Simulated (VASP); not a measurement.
# Ir (Im-3m) in VASP: single point with PBEsol

Aim: the single point of Ir with PBEsol.

All numbers are computed with VASP 6.6.1; they aren't measurements. Logs are shortened: lines on timing, memory, paths and dates and some standing lists are left out, and cuts for length are marked.

### 1 The cell of the first run

It takes space group Im-3m (No. 229, cubic). Conventional cell: a = 3.076 Å, b = 3.076 Å, c = 3.076 Å, α = 90.00°, β = 90.00°, γ = 90.00°. Ir (site symmetry m-3m) has 14 Ir at 2.66 to 3.08 Å within 3.5 Å.

This isn't the form of Ir at room conditions, which is fcc.

### 2 Single point, PBEsol

INCAR reads:

```
SYSTEM = Ir
PREC = Accurate ; ENCUT = 500
EDIFF = 1E-6 ; ISMEAR = 0
SIGMA = 0.1 ; LREAL = .FALSE.
LASPH = .TRUE. ; NELM = 120
ALGO = Normal ; ISIF = 2
LWAVE = .FALSE. ; LCHARG = .FALSE.
GGA = PS ; NBANDS = 10
GGA_COMPAT = .FALSE.
```

KPOINTS reads:

```
regular mesh
0
G
  20 20 20
  0 0 0
```

POSCAR reads:

```
Ir
1.0
   -1.5380119641      1.5380119641      1.5380119641
    1.5380119641     -1.5380119641      1.5380119641
    1.5380119641      1.5380119641     -1.5380119641
Ir
1
Direct
    0.0000000000      0.0000000000      0.0000000000
```

Potentials or basis: VASP PAW PBE potentials, release 64 (Ir).

The run is started by

```console
$ cat potpaw_PBE.64/Ir/POTCAR > POTCAR
$ mpirun -np 1 vasp_std > vasp.out
```

OUTCAR:

```text
SYSTEM = Ir
   PREC = Accurate
   ENCUT = 500
   EDIFF = 1E-6
   ISMEAR = 0
   LREAL = .FALSE.
   LASPH = .TRUE.
   NELM = 120
   ISIF = 2
   GGA = PS

 ion  position               nearest neighbor table
   1  0.000  0.000  0.000-

  LATTYP: Found a body centered cubic cell.
 ALAT       =     3.0760239282

  Lattice vectors:

 A1 = (  -1.5380119641,   1.5380119641,   1.5380119641)
 A2 = (   1.5380119641,  -1.5380119641,   1.5380119641)
 A3 = (   1.5380119641,   1.5380119641,  -1.5380119641)

Analysis of symmetry for initial positions (statically):
=====================================================================
 Subroutine PRICEL returns:
 Original cell was already a primitive cell.

 Routine SETGRP: Setting up the symmetry group for a
 body centered cubic supercell.

 Subroutine GETGRP returns: Found 48 space group operations
 (whereof 48 operations were pure point group operations)
 out of a pool of 48 trial point group operations.

The static configuration has the point symmetry O_h .

Analysis of symmetry for dynamics (positions and initial velocities):
=====================================================================
 Subroutine PRICEL returns:
 Original cell was already a primitive cell.

 Routine SETGRP: Setting up the symmetry group for a
 body centered cubic supercell.

 Subroutine GETGRP returns: Found 48 space group operations
 (whereof 48 operations were pure point group operations)
 out of a pool of 48 trial point group operations.

The dynamic configuration has the point symmetry O_h .

 Subroutine INISYM returns: Found 48 space group operations
 (whereof 48 operations are pure point group operations),
 and found     1 'primitive' translations

----------------------------------------------------------------------------------------

                                     Primitive cell

  volume of cell :      14.5526

  direct lattice vectors                    reciprocal lattice vectors
    -1.538011964  1.538011964  1.538011964     0.000000000  0.325095000  0.325095000
     1.538011964 -1.538011964  1.538011964     0.325095000  0.000000000  0.325095000
     1.538011964  1.538011964 -1.538011964     0.325095000  0.325095000  0.000000000

  length of vectors
     2.663914864  2.663914864  2.663914864     0.459753759  0.459753759  0.459753759

  position of ions in fractional coordinates (direct lattice)
     0.000000000  0.000000000  0.000000000

  ion indices of the primitive-cell ions
   primitive index   ion index
                 1           1

----------------------------------------------------------------------------------------

 KPOINTS: regular mesh

Automatic generation of k-mesh.
 Grid dimensions read from file:
 generate k-points for:   20   20   20

 Generating k-lattice:

  Cartesian coordinates                     Fractional coordinates (reciprocal lattice)
     0.000000000  0.016254750  0.016254750     0.050000000  0.000000000  0.000000000
     0.016254750  0.000000000  0.016254750     0.000000000  0.050000000  0.000000000
     0.016254750  0.016254750  0.000000000     0.000000000  0.000000000  0.050000000

  Length of vectors
     0.022987688  0.022987688  0.022987688

  Shift w.r.t. Gamma in fractional coordinates (k-lattice)
     0.000000000  0.000000000  0.000000000

 Subroutine IBZKPT returns following result:
 ===========================================

 Found    256 irreducible k-points:

 Following reciprocal coordinates:
            Coordinates               Weight
  0.000000  0.000000  0.000000      1.000000
  0.050000  0.000000  0.000000     12.000000
  0.100000  0.000000  0.000000     12.000000
  0.150000  0.000000  0.000000     12.000000
  0.200000  0.000000  0.000000     12.000000
  0.250000  0.000000  0.000000     12.000000
[... 16 lines left out ...]
  0.200000  0.100000  0.000000     48.000000
  0.250000  0.100000  0.000000     48.000000
 [... further k-points ...]
   k-points           NKPTS =    256   k-points in BZ     NKDIM =    256   number of bands    NBANDS=     10
   number of dos      NEDOS =    301   number of ions     NIONS =      1
   total plane-waves  NPLWV =   8000
   dimension x,y,z NGX =    20 NGY =   20 NGZ =   20
   dimension x,y,z NGXF=    40 NGYF=   40 NGZF=   40
   ions per type =               1
   NGX,Y,Z   is equivalent  to a cutoff of  12.48, 12.48, 12.48 a.u.
   NGXF,Y,Z  is equivalent  to a cutoff of  24.96, 24.96, 24.96 a.u.
 SYSTEM =  Ir
   PREC   = accura    normal or accurate (medium, high low for compatibility)
   ISTART =      0    job   : 0-new  1-cont  2-samecut
   ICHARG =      2    charge: 1-file 2-atom 10-const
   ISPIN  =      1    spin polarized calculation?
   LNONCOLLINEAR =      F non collinear calculations
   LSORBIT =      F    spin-orbit coupling
   LASPH  =      T    aspherical Exc in radial PAW
   ENCUT  =  500.0 eV  36.75 Ry    6.06 a.u.   4.86  4.86  4.86*2*pi/ulx,y,z
   NELM   =    120;   NELMIN=  2; NELMDL= -5     # of ELM steps
   EDIFF  = 0.1E-05   stopping-criterion for ELM
   LREAL  =      F    real-space projection
   EDIFFG = 0.1E-04   stopping-criterion for IOM
   NSW    =      0    number of steps for IOM
   IBRION =     -1    ionic relax: 0-MD 1-quasi-New 2-CG
   NFREE  =      0    steps in history (QN), initial steepest desc. (CG)
   ISIF   =      2    stress and relaxation
   ISYM   =      2    0-nonsym 1-usesym 2-fastsym
   POTIM  = 0.5000    time-step for ionic-motion
   TEBEG  =    0.0;   TEEND  =   0.0 temperature during run
   PSTRESS=    0.0 pullay stress
   NELECT =       9.0000    total number of electrons
   NUPDOWN=      -1.0000    fix difference up-down
   EMIN   =  10.00;   EMAX   =-10.00  energy-range for DOS
   EFERMI =   0.00;   METHOD = LEGACY
   ISMEAR =     0;   SIGMA  =   0.10  broadening in eV -4-tet -1-fermi 0-gaus
   EFERMI_NEDOS =   21; number of points for ismear=-14 and -15
   IALGO  =     38    algorithm
   IMIX   =      4    mixing-type and parameters
     AMIX     =   0.40;   BMIX     =  1.00
     AMIX_MAG =   1.60;   BMIX_MAG =  1.00
  volume/ion in A,a.u.               =      14.55        98.21
  Fermi-wavevector in a.u.,A,eV,Ry     =   1.394791  2.635774 26.469363  1.945443
  Thomas-Fermi vector in A             =   2.518306
   LORBIT       =      0    0 simple, 1 ext, 2 COOP (PROOUT), +10 PAW based schemes
   GGA     = PS    functional components
   LHFCALC =     F    Hartree Fock is set to
   AEXX    =    0.0000 exact exchange contribution
   IVDW    =     0    specifies the selected vdW correction
   LEPSILON=     F    determine dielectric tensor
   LRPA    =     F    only Hartree local field effects (RPA)
 non-spin polarized calculation
 Gauss-broadening in eV      SIGMA  =   0.10
  energy-cutoff  :      500.00
  volume of cell :       14.55
 maximum number of plane-waves:       382
   NGX =  9   NGY =  9   NGZ =  9

 number of electron       9.0000000 magnetization

 Free energy of the ion-electron system (eV)
  ---------------------------------------------------
  ext. energy  EPLUGINS =         0.00000000
  ---------------------------------------------------
  free energy    TOTEN  =        -9.14937293 eV

  energy without entropy =       -9.13426565  energy(sigma->0) =       -9.14181929

 E-fermi :   9.5400     XC(G=0): -13.9193

 val. band max:        9.5360838888   @ k =   0.4000   0.1000   0.1000
 cond. band min:       9.5420576447   @ k =   0.2500   0.2500   0.1000
 fundamental gap:      0.0059737559
 Fermi energy:         9.5399718880

 k-point     1 :       0.0000    0.0000    0.0000
  band No.  band energies     occupation
      1      -1.1186      2.00000
      2       5.9318      2.00000
      3       5.9318      2.00000
      4       5.9318      2.00000
      5       9.0003      2.00000
      6       9.0003      2.00000
      7      26.4576      0.00000
      8      26.4576      0.00000
      9      26.4576      0.00000
     10      37.3612      0.00000

 k-point     2 :       0.0500    0.0000    0.0000
  band No.  band energies     occupation
      1      -1.0037      2.00000
      2       5.8783      2.00000
      3       5.9289      2.00000
      4       6.0333      2.00000
      5       8.9247      2.00000
      6       9.0038      2.00000
      7      26.5280      0.00000
      8      26.6184      0.00000
      9      26.6374      0.00000
     10      36.0680      0.00000

 k-point     3 :       0.1000    0.0000    0.0000
  band No.  band energies     occupation
      1      -0.6679      2.00000
      2       5.7260      2.00000
      3       5.9113      2.00000
      4       6.3344      2.00000
      5       8.7391      2.00000
      6       9.0159      2.00000
      7      26.6855      0.00000
      8      26.9951      0.00000
      9      27.1657      0.00000
     10      34.4178      0.00000

 k-point     4 :       0.1500    0.0000    0.0000
  band No.  band energies     occupation
      1      -0.1399      2.00000
      2       5.4978      2.00000
      3       5.8629      2.00000
      4       6.8248      2.00000
      5       8.5440      2.00000
      6       9.0415      2.00000
      7      26.7460      0.00000
      8      27.2234      0.00000
      9      28.0106      0.00000
     10      33.2333      0.00000
[... 222 lines left out ...]
 k-point    22 :       0.1500    0.1000    0.0000
  band No.  band energies     occupation
      1       0.8153      2.00000
      2       5.2598      2.00000
      3       5.5022      2.00000
      4       7.9105      2.00000
      5       8.2659      2.00000
      6       9.2214      1.99999
      7      26.5311      0.00000
      8      26.7447      0.00000
      9      28.6614      0.00000
     10      31.4681      0.00000

 k-point    23 :       0.2000    0.1000    0.0000
  band No.  band energies     occupation
      1       1.4967      2.00000
      2       4.9836      2.00000
      3       5.4719      2.00000
      4       8.2615      2.00000
      5       8.7755      2.00000
      6       9.3196      1.99817
      7      25.0200      0.00000
      8      26.0181      0.00000
      9      29.5778      0.00000
     10      30.3770      0.00000

 k-point    24 :       0.2500    0.1000    0.0000
  band No.  band energies     occupation
      1       2.0428      2.00000
      2       4.7196      2.00000
      3       5.6855      2.00000
      4       8.3875      2.00000
      5       9.3735      1.98141
      6       9.7756      0.00086
      7      23.1412      0.00000
      8      25.0571      0.00000
      9      28.9620      0.00000
     10      31.0130      0.00000

 [... further k-points ...]

------------------------ aborting loop because EDIFF is reached ----------------------------------------

  FORCE on cell =-STRESS in cart. coord.  units (eV):
  Direction    XX          YY          ZZ          XY          YZ          ZX
  --------------------------------------------------------------------------------------
  -------------------------------------------------------------------------------------
  Total        0.0824611      0.0824611      0.0824611     -0.0000000      0.0000000     -0.0000000
  in kB        9.0786349      9.0786349      9.0786349     -0.0000000      0.0000000     -0.0000000
  external PRESSURE =       9.0786349 kB  Pullay stress =       0.0000000 kB

 VOLUME and BASIS-vectors are now :
 -----------------------------------------------------------------------------
  energy-cutoff  :      500.00
  volume of cell :       14.55
      direct lattice vectors                 reciprocal lattice vectors
    -1.538011964  1.538011964  1.538011964     0.000000000  0.325095000  0.325095000
     1.538011964 -1.538011964  1.538011964     0.325095000  0.000000000  0.325095000
     1.538011964  1.538011964 -1.538011964     0.325095000  0.325095000  0.000000000

 POSITION                                       TOTAL-FORCE (eV/Angst)
 -----------------------------------------------------------------------------------
      0.00000      0.00000      0.00000        -0.000000     -0.000000     -0.000000
 -----------------------------------------------------------------------------------
    total drift:                                0.000000     -0.000000      0.000000

  FREE ENERGIE OF THE ION-ELECTRON SYSTEM (eV)
  ---------------------------------------------------
  free  energy   TOTEN  =        -9.1493729290 eV

  energy  without entropy=       -9.1342656519  energy(sigma->0) =       -9.14181929
```

Run time: 20 s. Hardware: 1 thread of Intel Xeon (Emerald Rapids), shared host; peak memory 0.16 GiB.

What came out:

- Free energy: -9.1494 eV
- Pressure: 0.9 GPa
- Band gap on the k mesh: zero (an odd number of electrons rules out a gap without spin polarisation)

Levels at points of the mesh, in eV from the Fermi level:
| k point | band 2 | band 3 | band 4 | band 5 | band 6 | band 7 |
| --- | --- | --- | --- | --- | --- | --- |
| (0.00, 0.00, 0.00) | -3.61 | -3.61 | -3.61 | -0.54 | -0.54 | 16.92 |
| (0.50, 0.00, 0.00) | -5.44 | -0.72 | -0.14 | -0.04 | 2.25 | 7.93 |
| (0.50, 0.50, 0.50) | -7.05 | 1.54 | 1.54 | 1.54 | 7.86 | 7.86 |

Caveat: the PAW data sets were made with another functional, which shifts forces and pressure a little; spin-orbit coupling is left out, which moves the levels of the heavy elements.
